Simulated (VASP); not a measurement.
# HBr (Cmc2_1) in VASP: G0W0 quasiparticle levels with r2SCAN

Aim: the G0W0 quasiparticle levels of HBr with r2SCAN.

Everything below comes from runs of VASP 6.6.1. Logs are shortened: lines on timing, memory, paths and dates and some standing lists are left out, and cuts for length are marked.

**1. The cell of the first run**

It takes space group Cmc2_1 (No. 36, orthorhombic). The conventional cell has a = 6.113 Å, b = 5.226 Å, c = 5.383 Å, α = 90.00°, β = 90.00°, γ = 90.00°. Within 1.9 Å of H (site symmetry m) lie 1 Br at 1.45 Å. Within 1.9 Å of Br (site symmetry m) lie 1 H at 1.45 Å.

**2. G0W0 quasiparticle levels, r2SCAN**

Input file POSCAR:

```
HBr
1.0
    3.0562782604     -2.6130091905      0.0000000000
    3.0562782604      2.6130091905      0.0000000000
    0.0000000000      0.0000000000      5.3827816641
H Br
2 2
Direct
    0.9400964352      0.0599035648      0.1843386924
    0.0599035648      0.9400964352      0.6843386924
    0.7427133460      0.2572866540     -0.0053386924
    0.2572866540      0.7427133460      0.4946613076
```

Input file INCAR.step1:

```
  PREC = Accurate
  ENCUT = 500
  EDIFF = 1E-8
  ISMEAR = 0
  SIGMA = 0.01
  LREAL = False
  LASPH = True
  NELM = 100
  ALGO = Normal
  LWAVE = True
  LCHARG = False
  METAGGA = R2SCAN
  LMIXTAU = True
```

Input file INCAR.step2:

```
  PREC = Accurate
  ENCUT = 500
  EDIFF = 1E-8
  ISMEAR = 0
  SIGMA = 0.01
  LREAL = False
  LASPH = True
  NELM = 1
  ALGO = Exact
  LWAVE = True
  LCHARG = False
  METAGGA = R2SCAN
  LMIXTAU = True
  NBANDS = 331
  LOPTICS = True
  ISTART = 1
```

Input file INCAR.step3:

```
  PREC = Accurate
  ENCUT = 500
  EDIFF = 1E-8
  ISMEAR = 0
  SIGMA = 0.01
  LREAL = False
  LASPH = True
  ALGO = EVGW0
  LWAVE = False
  LCHARG = False
  METAGGA = R2SCAN
  LMIXTAU = True
  NELMGW = 1
  NBANDS = 331
  ENCUTGW = 140.0
  NOMEGA = 96
  PRECFOCK = Fast
  ISTART = 1
  NBANDSGW = 16
  OMEGAMAX = 20
```

Input file KPOINTS:

```
regular mesh
0
Gamma
  4 4 2
```

Potentials or basis: VASP PAW PBE potentials, release 64 (H_GW, Br_GW).

Run with:

```
cat potpaw_PBE.64/H_GW/POTCAR potpaw_PBE.64/Br_GW/POTCAR > POTCAR
cp INCAR.step1 INCAR
mpirun -np 1 vasp_std > vasp.out
cp INCAR.step2 INCAR
mpirun -np 1 vasp_std > vasp.out
cp INCAR.step3 INCAR
mpirun -np 1 vasp_std > vasp.out
```

OUTCAR:

```text
PREC = Accurate
   ENCUT = 500
   EDIFF = 1E-8
   ISMEAR = 0
   LREAL = False
   LASPH = True
   METAGGA = R2SCAN
   NELMGW = 1
   ENCUTGW = 140.0
   PRECFOCK = Fast
   ISTART = 1

 ion  position               nearest neighbor table
   1  0.940  0.060  0.184-   3 1.45
   2  0.060  0.940  0.684-   4 1.45
   3  0.743  0.257  0.995-   1 1.45
   4  0.257  0.743  0.495-   2 1.45

  LATTYP: Found a base centered orthorhombic cell.
 ALAT       =     5.2260183810
 B/A-ratio  =     1.1696393076
 C/A-ratio  =     1.0299966957

  Lattice vectors:

 A1 = (  -3.0562782604,  -2.6130091905,   0.0000000000)
 A2 = (   3.0562782604,  -2.6130091905,   0.0000000000)
 A3 = (   0.0000000000,   0.0000000000,   5.3827816641)

Analysis of symmetry for initial positions (statically):
=====================================================================
 Subroutine PRICEL returns:
 Original cell was already a primitive cell.

 Routine SETGRP: Setting up the symmetry group for a
 base centered orthorhombic supercell.

 Subroutine GETGRP returns: Found  4 space group operations
 (whereof  2 operations were pure point group operations)
 out of a pool of  8 trial point group operations.

The static configuration has the point symmetry C_1h.
 The point group associated with its full space group is C_2v.

Analysis of symmetry for dynamics (positions and initial velocities):
=====================================================================
 Subroutine PRICEL returns:
 Original cell was already a primitive cell.

 Routine SETGRP: Setting up the symmetry group for a
 base centered orthorhombic supercell.

 Subroutine GETGRP returns: Found  4 space group operations
 (whereof  2 operations were pure point group operations)
 out of a pool of  8 trial point group operations.

The dynamic configuration has the point symmetry C_1h.
 The point group associated with its full space group is C_2v.

 Subroutine INISYM returns: Found  4 space group operations
 (whereof  2 operations are pure point group operations),
 and found     1 'primitive' translations

----------------------------------------------------------------------------------------

                                     Primitive cell

  volume of cell :      85.9747

  direct lattice vectors                    reciprocal lattice vectors
     3.056278260 -2.613009191  0.000000000     0.163597669 -0.191350265  0.000000000
     3.056278260  2.613009191  0.000000000     0.163597669  0.191350265  0.000000000
     0.000000000  0.000000000  5.382781664     0.000000000  0.000000000  0.185777552

  length of vectors
     4.021026465  4.021026465  5.382781664     0.251752103  0.251752103  0.185777552

  position of ions in fractional coordinates (direct lattice)
     0.940096435  0.059903565  0.184338692
     0.059903565  0.940096435  0.684338692
     0.742713346  0.257286654  0.994661308
     0.257286654  0.742713346  0.494661308

  ion indices of the primitive-cell ions
   primitive index   ion index
                 1           1
                 2           2
                 3           3
                 4           4

----------------------------------------------------------------------------------------

 KPOINTS: regular mesh

Automatic generation of k-mesh.
 Grid dimensions read from file:
 generate k-points for:    4    4    2

 Generating k-lattice:

  Cartesian coordinates                     Fractional coordinates (reciprocal lattice)
     0.040899417 -0.047837566  0.000000000     0.250000000 -0.000000000  0.000000000
     0.040899417  0.047837566  0.000000000    -0.000000000  0.250000000  0.000000000
     0.000000000  0.000000000  0.092888776     0.000000000  0.000000000  0.500000000

  Length of vectors
     0.062938026  0.062938026  0.092888776

  Shift w.r.t. Gamma in fractional coordinates (k-lattice)
     0.000000000  0.000000000  0.000000000

 Subroutine IBZKPT returns following result:
 ===========================================

 Found     14 irreducible k-points:

 Following reciprocal coordinates:
            Coordinates               Weight
  0.000000  0.000000  0.000000      1.000000
  0.250000 -0.000000  0.000000      4.000000
  0.500000 -0.000000  0.000000      2.000000
  0.250000  0.250000  0.000000      2.000000
  0.500000  0.250000  0.000000      4.000000
 -0.250000  0.250000  0.000000      2.000000
  0.500000  0.500000  0.000000      1.000000
  0.000000  0.000000  0.500000      1.000000
  0.250000 -0.000000  0.500000      4.000000
  0.500000 -0.000000  0.500000      2.000000
  0.250000  0.250000  0.500000      2.000000
  0.500000  0.250000  0.500000      4.000000
 -0.250000  0.250000  0.500000      2.000000
  0.500000  0.500000  0.500000      1.000000
   k-points           NKPTS =     14   k-points in BZ     NKDIM =     32   number of bands    NBANDS=    331
   number of dos      NEDOS =    301   number of ions     NIONS =      4
   total plane-waves  NPLWV =  36000
   dimension x,y,z NGX =    30 NGY =   30 NGZ =   40
   dimension x,y,z NGXF=    60 NGYF=   60 NGZF=   80
   ions per type =               2   2
   NGX,Y,Z   is equivalent  to a cutoff of  12.40, 12.40, 12.35 a.u.
   NGXF,Y,Z  is equivalent  to a cutoff of  24.81, 24.81, 24.71 a.u.
 SYSTEM =  unknown system
   PREC   = accura    normal or accurate (medium, high low for compatibility)
   ISTART =      1    job   : 0-new  1-cont  2-samecut
   ICHARG =      0    charge: 1-file 2-atom 10-const
   ISPIN  =      1    spin polarized calculation?
   LNONCOLLINEAR =      F non collinear calculations
   LSORBIT =      F    spin-orbit coupling
   LASPH  =      T    aspherical Exc in radial PAW
   ENCUT  =  500.0 eV  36.75 Ry    6.06 a.u.   7.33  7.33  9.81*2*pi/ulx,y,z
   NELM   =     60;   NELMIN=  2; NELMDL=  0     # of ELM steps
   EDIFF  = 0.1E-07   stopping-criterion for ELM
   LREAL  =      F    real-space projection
   EDIFFG = 0.1E-06   stopping-criterion for IOM
   NSW    =      0    number of steps for IOM
   IBRION =     -1    ionic relax: 0-MD 1-quasi-New 2-CG
   NFREE  =      0    steps in history (QN), initial steepest desc. (CG)
   ISIF   =      0    stress and relaxation
   ISYM   =      3    0-nonsym 1-usesym 2-fastsym
   POTIM  = 0.5000    time-step for ionic-motion
   TEBEG  =    0.0;   TEEND  =   0.0 temperature during run
   PSTRESS=    0.0 pullay stress
   NELECT =      16.0000    total number of electrons
   NUPDOWN=      -1.0000    fix difference up-down
   EMIN   =  10.00;   EMAX   =-10.00  energy-range for DOS
   EFERMI =   0.00;   METHOD = LEGACY
   ISMEAR =     0;   SIGMA  =   0.01  broadening in eV -4-tet -1-fermi 0-gaus
   EFERMI_NEDOS =   21; number of points for ismear=-14 and -15
   IALGO  =     38    algorithm
   IMIX   =      4    mixing-type and parameters
     AMIX     =   0.40;   BMIX     =  1.00
     AMIX_MAG =   1.60;   BMIX_MAG =  1.00
  volume/ion in A,a.u.               =      21.49       145.05
  Fermi-wavevector in a.u.,A,eV,Ry     =   0.934669  1.766269 11.886140  0.873607
  Thomas-Fermi vector in A             =   2.061498
   LORBIT       =      0    0 simple, 1 ext, 2 COOP (PROOUT), +10 PAW based schemes
   METAGGA = R2SCAN    functional components
   LHFCALC =     T    Hartree Fock is set to
   PRECFOCK=fast      Normal, Fast or Accurate (Low or Medium for compatibility)
   ENCUT4O =  -1.0   cutoff for four orbital integrals eV
   NKREDX  =     1    reduce k-point grid by
   NKREDY  =     1    reduce k-point grid by
   NKREDZ  =     1    reduce k-point grid by
   AEXX    =    1.0000 exact exchange contribution
   HFSCREEN=    0.0000 screening length (either q_TF or 0.3 A-1)
   HFSCREENC=   0.0000 screening length for correlation (either q_TF or 0.3 A-1)
   ENCUTFOCK=  -1.0 apply spherical cutoff to Coloumb kernel
   IVDW    =     0    specifies the selected vdW correction
   LEPSILON=     F    determine dielectric tensor
   LRPA    =     F    only Hartree local field effects (RPA)
   LRPAFORCE           =     F    calculate RPA forces
   ENCUTGW             = 140.0    cutoff for response function in eV
   ENCUTGWSOFT         = 112.0    soft cutoff for Coulomb kernel in GW response function in eV
   ENCUTLF             =  -1.0    cutoff for local field effects
   NELMGW              =     1    number of iterations in solving QP/BSE equation
   NELMHF              =     1    number of iterations in the inner HF iteration
   NKREDLFX            =     1    NKREDLFY  =   1   NKREDLFZ  =   1
 non-spin polarized calculation
 Gauss-broadening in eV      SIGMA  =   0.01
  energy-cutoff  :      500.00
  volume of cell :       85.97
 maximum number of plane-waves:      2204
 NGX is ok and might be reduce to    30
  NGX = 16; NGY = 16; NGZ = 24
   NGX = 15   NGY = 15   NGZ = 19
 maximum number of plane-waves:       336

 QP shifts <psi_nk| G(iteration)W_0 |psi_nk>: iteration 1
 for sc-GW calculations column KS-energies equals QP-energies in previous step
 and V_xc(KS)=  KS-energies - (<T + V_ion + V_H > + <T+V_H+V_ion>^1  + <V_x>^1)

 k-point   1 :       0.0000    0.0000    0.0000
  band No.  KS-energies  QP-energies   sigma(KS)   V_xc(KS)     V^pw_x(r,r')   Z            occupation Imag(sigma)

      1     -16.7701     -17.5260     -15.8081     -14.6853     -22.2239       0.6733       2.0000       1.0183
      2     -15.9671     -16.7372     -16.3732     -15.2215     -22.4339       0.6686       2.0000       0.8862
      3      -6.9403      -8.6441     -14.9978     -12.8000     -17.1549       0.7752       2.0000       0.0521
      4      -6.0680      -7.7253     -15.5068     -13.4095     -17.4124       0.7903       2.0000       0.0388
      5      -2.5430      -4.0884     -15.2614     -13.3459     -16.7663       0.8068       2.0000       0.0239
      6      -2.4303      -4.0978     -15.0977     -13.0302     -16.7554       0.8065       2.0000       0.0253
[... 8 lines left out ...]
     15      10.9290      11.6337      -6.9120      -7.7614      -3.3324       0.8296       0.0000      -0.0664
     16      12.1442      12.4961      -7.3220      -7.7579      -3.1745       0.8075       0.0000      -0.1662

 k-point   2 :       0.2500   -0.0000    0.0000
  band No.  KS-energies  QP-energies   sigma(KS)   V_xc(KS)     V^pw_x(r,r')   Z            occupation Imag(sigma)

      1     -16.6285     -17.3837     -15.9148     -14.7927     -22.2701       0.6730       2.0000       0.9825
      2     -16.0171     -16.7849     -16.3374     -15.1905     -22.4248       0.6695       2.0000       0.8976
      3      -6.8224      -8.5233     -15.1216     -12.9412     -17.2127       0.7801       2.0000       0.0472
      4      -6.1393      -7.7992     -15.3872     -13.2853     -17.2901       0.7897       2.0000       0.0385
      5      -3.0883      -4.6994     -14.5822     -12.5726     -16.1869       0.8017       2.0000       0.0280
      6      -2.8636      -4.5061     -14.7834     -12.7405     -16.4174       0.8040       2.0000       0.0269
[... 8 lines left out ...]
     15      10.3849      10.9352      -6.7761      -7.4458      -3.1414       0.8218       0.0000      -0.0787
     16      10.8262      11.4515      -7.0797      -7.8453      -3.3083       0.8167       0.0000      -0.0822

 k-point   3 :       0.5000   -0.0000    0.0000
  band No.  KS-energies  QP-energies   sigma(KS)   V_xc(KS)     V^pw_x(r,r')   Z            occupation Imag(sigma)

      1     -16.4202     -17.1644     -16.0935     -14.9767     -22.3558       0.6664       2.0000       0.9168
      2     -16.1329     -16.9031     -16.2274     -15.0841     -22.3765       0.6736       2.0000       0.9373
      3      -6.7232      -8.4254     -15.2335     -13.0636     -17.2602       0.7844       2.0000       0.0426
      4      -6.1874      -7.8451     -15.3062     -13.2059     -17.1993       0.7893       2.0000       0.0376
      5      -3.5575      -5.2456     -14.1765     -12.0598     -15.9225       0.7975       2.0000       0.0336
      6      -3.3481      -4.9983     -14.4532     -12.3904     -16.1421       0.8000       2.0000       0.0308
[... 194 lines left out ...]
      1     -16.2711     -17.0334     -16.1709     -15.0404     -22.3730       0.6743       2.0000       0.9268
      2     -16.2711     -17.0334     -16.1709     -15.0404     -22.3730       0.6743       2.0000       0.9268
      3      -6.7113      -8.4049     -15.0103     -12.8379     -17.0946       0.7796       2.0000       0.0483
      4      -6.7113      -8.4049     -15.0103     -12.8379     -17.0946       0.7796       2.0000       0.0483
      5      -2.8465      -4.5533     -14.6929     -12.5682     -16.4070       0.8033       2.0000       0.0283
      6      -2.8465      -4.5533     -14.6929     -12.5682     -16.4070       0.8033       2.0000       0.0283
[... 8 lines left out ...]
     15      10.7669      11.5094      -7.0551      -7.9593      -3.3248       0.8212       0.0000      -0.0758
     16      10.7669      11.5094      -7.0551      -7.9593      -3.3248       0.8212       0.0000      -0.0758

 k-point  14 :       0.5000    0.5000    0.5000
  band No.  KS-energies  QP-energies   sigma(KS)   V_xc(KS)     V^pw_x(r,r')   Z            occupation Imag(sigma)

      1     -16.1715     -16.9294     -16.2581     -15.1319     -22.4195       0.6730       2.0000       0.9046
      2     -16.1715     -16.9294     -16.2581     -15.1319     -22.4195       0.6730       2.0000       0.9046
      3      -6.5144      -8.1959     -15.2550     -13.1152     -17.2293       0.7858       2.0000       0.0406
      4      -6.5144      -8.1959     -15.2550     -13.1152     -17.2293       0.7858       2.0000       0.0406
      5      -3.4318      -5.2026     -14.2969     -12.0781     -16.1204       0.7981       2.0000       0.0339
      6      -3.4318      -5.2026     -14.2969     -12.0781     -16.1204       0.7981       2.0000       0.0339
[... 8 lines left out ...]
     15      10.5234      11.0595      -6.9997      -7.6579      -3.2352       0.8144       0.0000      -0.0948
     16      10.5234      11.0595      -6.9997      -7.6579      -3.2352       0.8144       0.0000      -0.0948
```

Wall time 8.5 min (1 thread of Intel Xeon 6975P-C (Granite Rapids), shared host); peak memory 1.7 GiB.

Results:

```yaml
Quasiparticle_gap: 7.53 eV
Least_direct_quasiparticle_gap: 7.53 eV
Band_gap_of_the_starting_levels_on_the_mesh: 5.22 eV
Least_direct_gap_of_the_starting_levels_on_the_mesh: 5.22 eV
```

Caveat: the k points lie up to 0.58 Å⁻¹ apart; bands, screening cutoff and mesh are small and nothing is extrapolated, so the quasiparticle values aren't converged.
